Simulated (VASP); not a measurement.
Wanted: the native input for a VASP 6.6.1 run.

| Property | Result |
| --- | --- |
| Task | single point |
| Functional | PBEsol |
| Dispersion | D4 |
| Potentials or basis | VASP PAW PBE potentials, release 64 (C) |
| Cutoff | 520 eV |
| k mesh | 18 × 18 × 1 |
| Occupations | gaussian, width 0.03 eV |
| Spin | no spin polarisation |
| Dipole correction | yes |
| Further INCAR settings | ALGO = Normal; EDIFF = 1e-06; NBANDS = 11; NELMDL = -8 |

The structure of C lies in POSCAR:

```
C
1.0
    2.4570611827      0.0000000000      0.0000000000
   -1.2285305914      2.1278774029      0.0000000000
    0.0000000000      0.0000000000     23.8000000000
C
2
Direct
    0.3333333333      0.6666666667      0.2941176471
    0.6666666667      0.3333333333      0.2941176471
```

The input as run:

INCAR

```
SYSTEM = C
ALGO = Normal
DIPOL = 0.5 0.5 0.294
EDIFF = 1E-6
ENCUT = 520
GGA = PS
GGA_COMPAT = .False.
IDIPOL = 3
ISIF = 2
ISMEAR = 0
IVDW = 13
LASPH = .True.
LCHARG = .False.
LDIPOL = .True.
LREAL = .False.
LWAVE = .False.
NBANDS = 11
NELM = 120
NELMDL = -8
PREC = Accurate
SIGMA = 0.03
```

KPOINTS

```
k-points
0
Gamma
  18 18 1
  0 0 0
```

Potentials or basis: VASP PAW PBE potentials, release 64 (C).

Launch:

```sh
$ cat potpaw_PBE.64/C/POTCAR > POTCAR
$ mpirun -np 1 vasp_std > vasp.out
```

Results of the run:

```json
{"Band gap on the k mesh": "zero (filled and empty bands touch)", "Dispersion energy per atom": "-0.049 eV"}
```

Wall time 110 s on 1 thread of Intel(R) Xeon(R) Processor (Emerald Rapids), with other jobs on the host, peak memory 0.23 GiB.
